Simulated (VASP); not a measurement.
# AlH3 (P4/mbm) in VASP: a series of runs

Runs on AlH3. Level: PBE. Tasks: single point, relaxation of cell and atoms.

All numbers are computed with VASP 6.6.1; they aren't measurements. Logs are shortened: lines on timing, memory, paths and dates and some standing lists are left out, and cuts for length are marked.

## 1. The cell of the first run

Symmetry: P4/mbm, No. 127, tetragonal system. The conventional cell has a = 4.717 Å, b = 4.717 Å, c = 3.430 Å, α = 90.00°, β = 90.00°, γ = 90.00°. Al (site symmetry 4/m) has 6 H at 1.71 to 1.72 Å within 2.3 Å. Within 2.3 Å of H (site symmetry m2m) lie 2 Al at 1.72 Å. H (site symmetry 4/m) has 2 Al at 1.71 Å within 2.3 Å.

## 2. Single point, PBE

File INCAR:

```
PREC = Accurate
ENCUT = 500
EDIFF = 1E-6
ISMEAR = 0
SIGMA = 0.1
LREAL = False
LASPH = True
NELM = 120
ALGO = Normal
ISIF = 2
LWAVE = False
LCHARG = True
GGA = PE
LELF = True
LVHAR = True
NBANDS = 16
GGA_COMPAT = False
```

File KPOINTS:

```
Automatic mesh
0
Gamma
  4 4 4
```

File POSCAR:

```
AlH3
1.0
    0.0000000000      0.0000000000      3.4297911917
    4.7174199544      0.0000000000      0.0000000000
    0.0000000000      4.7174199544      0.0000000000
Al H
2 6
Direct
    0.0000000000      0.5000000000      0.5000000000
    0.0000000000      0.0000000000      0.0000000000
    0.0000000000      0.8117695608      0.3117695608
    1.0000000000      0.6882304392      0.8117695608
    0.5000000000      0.5000000000      0.5000000000
    1.0000000000      0.1882304392      0.6882304392
    0.0000000000      0.3117695608      0.1882304392
    0.5000000000      1.0000000000      0.0000000000
```

Potentials or basis: VASP PAW PBE potentials, release 64 (Al, H).

Command:

```console
cat potpaw_PBE.64/Al/POTCAR potpaw_PBE.64/H/POTCAR > POTCAR
mpirun -np 1 vasp_std > vasp.out
```

OUTCAR:

```text
PREC = Accurate
   ENCUT = 500
   EDIFF = 1E-6
   ISMEAR = 0
   LREAL = False
   LASPH = True
   NELM = 120
   ISIF = 2
   GGA = PE

 ion  position               nearest neighbor table
   1  0.000  0.500  0.500-   5 1.71   5 1.71   3 1.72   6 1.72   7 1.72   4 1.72   2 3.34   2 3.34
                             2 3.34   2 3.34
   2  0.000  0.000  0.000-   8 1.71   8 1.71   6 1.72   7 1.72   3 1.72   4 1.72   1 3.34   1 3.34
                             1 3.34   1 3.34
   3  0.000  0.812  0.312-   1 1.72   2 1.72
   4  0.000  0.688  0.812-   1 1.72   2 1.72
   5  0.500  0.500  0.500-   1 1.71   1 1.71
   6  0.000  0.188  0.688-   1 1.72   2 1.72
   7  0.000  0.312  0.188-   1 1.72   2 1.72
   8  0.500  0.000  0.000-   2 1.71   2 1.71

  LATTYP: Found a simple tetragonal cell.
 ALAT       =     4.7174199544
 C/A-ratio  =     0.7270480951

  Lattice vectors:

 A1 = (   4.7174199544,   0.0000000000,   0.0000000000)
 A2 = (   0.0000000000,   4.7174199544,   0.0000000000)
 A3 = (   0.0000000000,   0.0000000000,   3.4297911917)

Analysis of symmetry for initial positions (statically):
=====================================================================
 Subroutine PRICEL returns:
 Original cell was already a primitive cell.

 Routine SETGRP: Setting up the symmetry group for a
 simple tetragonal supercell.

 Subroutine GETGRP returns: Found 16 space group operations
 (whereof  8 operations were pure point group operations)
 out of a pool of 16 trial point group operations.

The static configuration has the point symmetry C_4h.
 The point group associated with its full space group is D_4h.

Analysis of symmetry for dynamics (positions and initial velocities):
=====================================================================
 Subroutine PRICEL returns:
 Original cell was already a primitive cell.

 Routine SETGRP: Setting up the symmetry group for a
 simple tetragonal supercell.

 Subroutine GETGRP returns: Found 16 space group operations
 (whereof  8 operations were pure point group operations)
 out of a pool of 16 trial point group operations.

The dynamic configuration has the point symmetry C_4h.
 The point group associated with its full space group is D_4h.

 Subroutine INISYM returns: Found 16 space group operations
 (whereof  8 operations are pure point group operations),
 and found     1 'primitive' translations

----------------------------------------------------------------------------------------

                                     Primitive cell

  volume of cell :      76.3267

  direct lattice vectors                    reciprocal lattice vectors
     0.000000000  0.000000000  3.429791192     0.000000000  0.000000000  0.291562939
     4.717419954  0.000000000  0.000000000     0.211980279  0.000000000  0.000000000
     0.000000000  4.717419954  0.000000000     0.000000000  0.211980279  0.000000000

  length of vectors
     3.429791192  4.717419954  4.717419954     0.291562939  0.211980279  0.211980279

  position of ions in fractional coordinates (direct lattice)
     0.000000000  0.500000000  0.500000000
     0.000000000  0.000000000  0.000000000
     0.000000000  0.811769561  0.311769561
     0.000000000  0.688230439  0.811769561
     0.500000000  0.500000000  0.500000000
     0.000000000  0.188230439  0.688230439
     0.000000000  0.311769561  0.188230439
     0.500000000  0.000000000  0.000000000

  ion indices of the primitive-cell ions
   primitive index   ion index
                 1           1
                 2           2
                 3           3
                 4           4
                 5           5
                 6           6
                 7           7
                 8           8

----------------------------------------------------------------------------------------

 KPOINTS: Automatic mesh

Automatic generation of k-mesh.
 Grid dimensions read from file:
 generate k-points for:    4    4    4

 Generating k-lattice:

  Cartesian coordinates                     Fractional coordinates (reciprocal lattice)
     0.000000000  0.000000000  0.072890735     0.250000000  0.000000000  0.000000000
     0.052995070  0.000000000  0.000000000     0.000000000  0.250000000  0.000000000
     0.000000000  0.052995070  0.000000000     0.000000000  0.000000000  0.250000000

  Length of vectors
     0.072890735  0.052995070  0.052995070

  Shift w.r.t. Gamma in fractional coordinates (k-lattice)
     0.000000000  0.000000000  0.000000000

 Subroutine IBZKPT returns following result:
 ===========================================

 Found     18 irreducible k-points:

 Following reciprocal coordinates:
            Coordinates               Weight
  0.000000  0.000000  0.000000      1.000000
  0.250000  0.000000  0.000000      2.000000
  0.500000  0.000000  0.000000      1.000000
  0.000000  0.250000  0.000000      4.000000
  0.250000  0.250000  0.000000      8.000000
  0.500000  0.250000  0.000000      4.000000
[... 87 lines left out ...]
     16      13.0439      0.00000

 k-point     2 :       0.2500    0.0000    0.0000
  band No.  band energies     occupation
      1      -7.4277      2.00000
      2      -3.1419      2.00000
      3      -2.4342      2.00000
      4      -2.4342      2.00000
      5      -1.7134      2.00000
      6       0.0396      2.00000
[... 8 lines left out ...]
     15      12.8635      0.00000
     16      14.1080      0.00000

 k-point     3 :       0.5000    0.0000    0.0000
  band No.  band energies     occupation
      1      -6.3398      2.00000
      2      -3.7526      2.00000
      3      -2.1880      2.00000
      4      -2.1040      2.00000
      5      -2.1040      2.00000
      6       0.2570      2.00000
[... 8 lines left out ...]
     15      10.5772      0.00000
     16      12.1298      0.00000

 k-point     4 :       0.0000    0.2500    0.0000
  band No.  band energies     occupation
      1      -7.6940      2.00000
      2      -5.1002      2.00000
      3      -2.4211      2.00000
      4      -1.7890      2.00000
      5      -0.4902      2.00000
      6       0.0229      2.00000
[... 8 lines left out ...]
     15      13.1502      0.00000
     16      13.4334      0.00000

 k-point     5 :       0.2500    0.2500    0.0000
  band No.  band energies     occupation
      1      -7.0708      2.00000
      2      -4.4858      2.00000
      3      -2.1481      2.00000
      4      -1.7660      2.00000
      5      -1.6000      2.00000
      6      -0.3116      2.00000
[... 8 lines left out ...]
     15      12.3040      0.00000
     16      13.3905      0.00000

 k-point     6 :       0.5000    0.2500    0.0000
  band No.  band energies     occupation
      1      -5.9687      2.00000
      2      -3.5431      2.00000
      3      -3.2744      2.00000
      4      -2.4342      2.00000
      5      -1.8191      2.00000
      6      -0.1207      2.00000
[... 8 lines left out ...]
     15      12.1772      0.00000
     16      12.1826      0.00000
[... 153 lines left out ...]
 k-point    15 :       0.5000    0.5000    0.2500
  band No.  band energies     occupation
      1      -4.5458      2.00000
      2      -4.5458      2.00000
      3      -2.9538      2.00000
      4      -2.9538      2.00000
      5      -1.9873      2.00000
      6      -1.9873      2.00000
[... 8 lines left out ...]
     15      12.0734      0.00000
     16      12.0734      0.00000

 k-point    16 :       0.0000    0.5000    0.5000
  band No.  band energies     occupation
      1      -6.0212      2.00000
      2      -6.0212      2.00000
      3      -3.9221      2.00000
      4      -3.9221      2.00000
      5       0.8987      2.00000
      6       0.8987      2.00000
[... 8 lines left out ...]
     15      11.5447      0.00000
     16      11.5447      0.00000

 k-point    17 :       0.2500    0.5000    0.5000
  band No.  band energies     occupation
      1      -5.3415      2.00000
      2      -5.3415      2.00000
      3      -3.5926      2.00000
      4      -3.5926      2.00000
      5      -0.6243      2.00000
      6      -0.6243      2.00000
[... 8 lines left out ...]
     15      12.1465      0.00000
     16      12.1465      0.00000

 k-point    18 :       0.5000    0.5000    0.5000
  band No.  band energies     occupation
      1      -3.7846      2.00000
      2      -3.7846      2.00000
      3      -3.1984      2.00000
      4      -3.1984      2.00000
      5      -2.8972      2.00000
      6      -2.8972      2.00000
[... 8 lines left out ...]
     15      12.9952      0.00000
     16      12.9952      0.00000

------------------------ aborting loop because EDIFF is reached ----------------------------------------

  FORCE on cell =-STRESS in cart. coord.  units (eV):
  Direction    XX          YY          ZZ          XY          YZ          ZX
  --------------------------------------------------------------------------------------
  -------------------------------------------------------------------------------------
  Total       -0.1275268     -0.1275268     -0.1170007      0.0000000      0.0000000      0.0000000
  in kB       -2.6769201     -2.6769201     -2.4559653      0.0000000      0.0000000      0.0000000
  external PRESSURE =      -2.6032685 kB  Pullay stress =       0.0000000 kB

 VOLUME and BASIS-vectors are now :
 -----------------------------------------------------------------------------
  energy-cutoff  :      500.00
  volume of cell :       76.33
      direct lattice vectors                 reciprocal lattice vectors
     0.000000000  0.000000000  3.429791192     0.000000000  0.000000000  0.291562939
     4.717419954  0.000000000  0.000000000     0.211980279  0.000000000  0.000000000
     0.000000000  4.717419954  0.000000000     0.000000000  0.211980279  0.000000000

 POSITION                                       TOTAL-FORCE (eV/Angst)
 -----------------------------------------------------------------------------------
      2.35871      2.35871      0.00000         0.000000      0.000000      0.000000
      0.00000      0.00000      0.00000         0.000000      0.000000      0.000000
      3.82946      1.47075      0.00000        -0.001772     -0.001772     -0.000000
      3.24667      3.82946      0.00000         0.001772     -0.001772      0.000000
      2.35871      2.35871      1.71490         0.000000      0.000000      0.000000
      0.88796      3.24667      0.00000         0.001772      0.001772      0.000000
      1.47075      0.88796      0.00000        -0.001772      0.001772      0.000000
      0.00000      0.00000      1.71490         0.000000      0.000000      0.000000
 -----------------------------------------------------------------------------------
    total drift:                                0.000000     -0.000000      0.000000

  FREE ENERGIE OF THE ION-ELECTRON SYSTEM (eV)
  ---------------------------------------------------
  free  energy   TOTEN  =       -27.7400380186 eV

  energy  without entropy=      -27.7400380183  energy(sigma->0) =      -27.74003802
```

Run time: 22 s. Hardware: 1 thread of Intel Xeon (Emerald Rapids), shared host; peak memory 0.18 GiB.

Results:

- Free energy: -27.7400 eV
- Pressure: -0.3 GPa
- Band gap on the k mesh: 0.80 eV (least direct gap 1.44 eV)

Forces on the atoms (eV/Å):
```
Al   0.000  0.000  0.000
Al   0.000  0.000  0.000
H   -0.002 -0.002  0.000
H    0.002 -0.002  0.000
H    0.000  0.000  0.000
H    0.002  0.002  0.000
H   -0.002  0.002  0.000
H    0.000  0.000  0.000
```

Levels at points of the mesh, in eV from the valence-band top:
```tsv
k point	band 2	band 3	band 4	band 5	band 6	band 7	band 8	band 9	band 10	band 11
(0.00, 0.00, 0.00)	-4.65	-3.62	-3.62	-1.06	-0.61	4.84	5.15	5.35	5.35	7.00
(0.50, 0.00, 0.00)	-4.65	-3.09	-3.00	-3.00	-0.64	0.80	5.82	5.82	6.23	6.71
(0.00, 0.50, 0.00)	-7.56	-2.54	-2.54	-1.55	-1.55	5.10	5.10	6.35	6.35	8.21
(0.50, 0.50, 0.00)	-5.79	-3.91	-3.91	-1.94	-1.94	3.50	3.50	5.94	5.94	7.43
(0.00, 0.50, 0.50)	-6.92	-4.82	-4.82	0.00	0.00	6.72	6.72	7.27	7.27	8.87
(0.50, 0.50, 0.50)	-4.68	-4.10	-4.10	-3.80	-3.80	3.96	3.96	6.59	6.59	8.60
```

Caveat: the k points lie up to 0.46 Å⁻¹ apart. A k mesh can miss the band edges.

## 3. Single point, PBE

This run uses another cell than the first one, of 9.66 Å³/atom.

File INCAR:

```
PREC = Accurate ; ENCUT = 500
EDIFF = 1E-6 ; ISMEAR = 0
SIGMA = 0.1 ; LREAL = F
LASPH = T ; NELM = 120
ALGO = Normal ; ISIF = 2
LWAVE = F ; LCHARG = T
GGA = PE ; LELF = T
LVHAR = T ; NBANDS = 16
GGA_COMPAT = F
```

File KPOINTS:

```
Automatic mesh
0
Gamma
  4 4 6
```

File POSCAR:

```
AlH3
1.0
    4.7423140286      0.0000000000      0.0000000000
    0.0000000000      4.7423140286      0.0000000000
    0.0000000000      0.0000000000      3.4357811183
Al H
2 6
Direct
    0.5000000000      0.5000000000      0.0000000000
    0.0000000000      0.0000000000      0.0000000000
    0.8053833482      0.3053833482      0.0000000000
    0.6946166518      0.8053833482      0.0000000000
    0.5000000000      0.5000000000      0.5000000000
    0.1946166518      0.6946166518      0.0000000000
    0.3053833482      0.1946166518      0.0000000000
    0.0000000000      0.0000000000      0.5000000000
```

Potentials or basis: VASP PAW PBE potentials, release 64 (Al, H).

Command:

```console
cat potpaw_PBE.64/Al/POTCAR potpaw_PBE.64/H/POTCAR > POTCAR
mpirun -np 1 vasp_std > vasp.out
```

It used 24 s of CPU time on 1 thread of Intel(R) Xeon(R) Processor (Emerald Rapids), with other jobs on the host.

The run converged. Its results:

| Item | Value |
| --- | --- |
| Free energy | -27.7380 eV |
| Pressure | -0.4 GPa |
| Largest force | 0.016 eV/Å |
| Band gap on the k mesh | 0.75 eV (least direct gap 1.26 eV) |

Forces in eV/Å, atoms in the order of the input:
```
Al   0.000  0.000  0.000
Al   0.000  0.000  0.000
H    0.011  0.011  0.000
H   -0.011  0.011  0.000
H    0.000  0.000  0.000
H   -0.011 -0.011  0.000
H    0.011 -0.011  0.000
H    0.000  0.000  0.000
```

Stress tensor (GPa, compression positive):
```
-0.39  0.00  0.00
 0.00 -0.39  0.00
 0.00  0.00 -0.55
```

Levels at points of the mesh, in eV from the valence-band top:
```tsv
k point	band 4	band 5	band 6	band 7	band 8	band 9
(0.00, 0.00, 0.00)	-3.62	-0.91	-0.55	4.74	5.19	5.38
(0.50, 0.00, 0.00)	-2.52	-1.51	-1.51	5.12	5.12	6.37
(0.50, 0.50, 0.00)	-4.73	0.00	0.00	6.72	6.72	7.19
(0.00, 0.00, 0.50)	-3.02	-3.02	-0.51	0.75	5.84	5.84
(0.50, 0.00, 0.50)	-3.86	-1.94	-1.94	3.51	3.51	5.98
(0.50, 0.50, 0.50)	-4.01	-3.75	-3.75	4.03	4.03	6.61
```

## 4. Relaxation of cell and atoms, PBE

This run uses another cell than the first one, of 9.66 Å³/atom.

File INCAR:

```
ALGO = Normal
EDIFF = 1E-7
EDIFFG = -0.04
ENCUT = 500
GGA = PE
GGA_COMPAT = F
IBRION = 2
ISIF = 3
ISMEAR = 0
LASPH = T
LCHARG = F
LREAL = F
LWAVE = F
NELM = 120
NELMIN = 4
NSW = 90
PREC = Accurate
SIGMA = 0.1
```

File KPOINTS:

```
k-points
0
Gamma
  4 4 6
```

POSCAR is that of step 3.

Command:

```console
cat potpaw_PBE.64/Al/POTCAR potpaw_PBE.64/H/POTCAR > POTCAR
mpirun -np 1 vasp_std > vasp.out
```

Run time: 27 s. Hardware: 1 thread of Intel Xeon 8481C, shared host; peak memory 0.18 GiB.

Results (log left out):

| Quantity | Value |
| --- | --- |
| Free energy | -27.7380 eV |
| Pressure after relaxing | -0.4 GPa |
| Largest force after relaxing | 0.016 eV/Å |
| Band gap on the k mesh | 0.75 eV (least direct gap 1.26 eV) |

Forces on the atoms (eV/Å):
```
Al   0.000  0.000  0.000
Al   0.000  0.000  0.000
H    0.011  0.011  0.000
H   -0.011  0.011  0.000
H    0.000  0.000  0.000
H   -0.011 -0.011  0.000
H    0.011 -0.011  0.000
H    0.000  0.000  0.000
```

Stress tensor (GPa, compression positive):
```
-0.39  0.00  0.00
 0.00 -0.39  0.00
 0.00  0.00 -0.55
```

Final structure:
```
CELL_PARAMETERS angstrom
4.74231 0.00000 0.00000
0.00000 4.74231 0.00000
0.00000 0.00000 3.43578
ATOMIC_POSITIONS crystal
Al 0.50000 0.50000 0.00000
Al 0.00000 0.00000 0.00000
H 0.80538 0.30538 0.00000
H 0.69462 0.80538 0.00000
H 0.50000 0.50000 0.50000
H 0.19462 0.69462 0.00000
H 0.30538 0.19462 0.00000
H 0.00000 0.00000 0.50000
```

Levels at points of the mesh, in eV from the valence-band top:
```csv
k point,band 3,band 4,band 5,band 6,band 7,band 8,band 9,band 10
"(0.00, 0.00, 0.00)",-3.62,-3.62,-0.91,-0.55,4.74,5.19,5.38,5.38
"(0.50, 0.00, 0.00)",-2.52,-2.52,-1.51,-1.51,5.12,5.12,6.37,6.37
"(0.50, 0.50, 0.00)",-4.73,-4.73,0.00,0.00,6.72,6.72,7.19,7.19
"(0.00, 0.00, 0.50)",-3.06,-3.02,-3.02,-0.51,0.75,5.84,5.84,6.16
"(0.50, 0.00, 0.50)",-3.86,-3.86,-1.94,-1.94,3.51,3.51,5.98,5.98
"(0.50, 0.50, 0.50)",-4.01,-4.01,-3.75,-3.75,4.03,4.03,6.61,6.61
```

Caveat: the relaxation stopped at its first step, so nothing moved. A k mesh can miss the band edges.

## 5. Summary

| task | cell | k mesh | gap on the mesh (eV) | pressure (GPa) | largest force (eV/Å) |
| --- | --- | --- | --- | --- | --- |
| single point | a = 3.430, b = 4.717, c = 4.717 Å, 8 atoms, atomic positions A | 4 × 4 × 4 | 0.80 | -0.3 | - |
| single point | a = 4.742, b = 4.742, c = 3.436 Å, 8 atoms, atomic positions B | 4 × 4 × 6 | 0.75 | -0.4 | 0.02 |
| relaxation of cell and atoms | relaxed from a = 4.742, b = 4.742, c = 3.436 Å, 8 atoms, atomic positions B | 4 × 4 × 6 | 0.75 | -0.4 | 0.02 |

Alike in all rows: level PBE; potentials or basis VASP PAW PBE potentials, release 64 (Al, H); no spin polarisation; cutoff (eV) 500; smearing gaussian 0.1 eV.

Caveats: some runs use coarse meshes; the relaxation stopped at its first step, so nothing moved (at least some runs).

Total energies depend on the potentials used, so only differences within one code and one set of settings carry meaning.
